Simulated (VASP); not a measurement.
A run of VASP 6.6.1:

File INCAR:

```
PREC = Accurate
ENCUT = 520
EDIFF = 1E-6
ISMEAR = -1
SIGMA = 0.05
LREAL = False
LASPH = True
NELM = 100
ALGO = Normal
ISIF = 2
LWAVE = False
LCHARG = True
GGA = PE
LELF = True
LVHAR = True
NBANDS = 11
```

The input KPOINTS:

```
Automatic mesh
0
Gamma
  13 13 13
```

The input POSCAR:

```
Ca
1.0
    3.5492468169      0.0000000000      0.0000000000
    0.0000000000      3.5492468169      0.0000000000
    0.0000000000      0.0000000000      3.5492468169
Ca
1
Direct
    0.0000000000      0.0000000000      0.0000000000
```

Potentials or basis: VASP PAW PBE potentials, release 64 (Ca_sv).

Run with:

```sh
$ cat potpaw_PBE.64/Ca_sv/POTCAR > POTCAR
$ mpirun -np 1 vasp_std > vasp.out
```

Hardware: 1 thread of Intel(R) Xeon(R) Platinum 8259CL CPU @ 2.50GHz (Skylake/Cascade Lake), with other jobs on the host.

Problem. How long does it take, and how much memory?

Solution. Run time: 27 s on 1 thread of Intel(R) Xeon(R) Platinum 8259CL CPU @ 2.50GHz (Skylake/Cascade Lake), on a shared host, peak memory 0.18 GiB. Counts: scf iterations 10, k points 84.
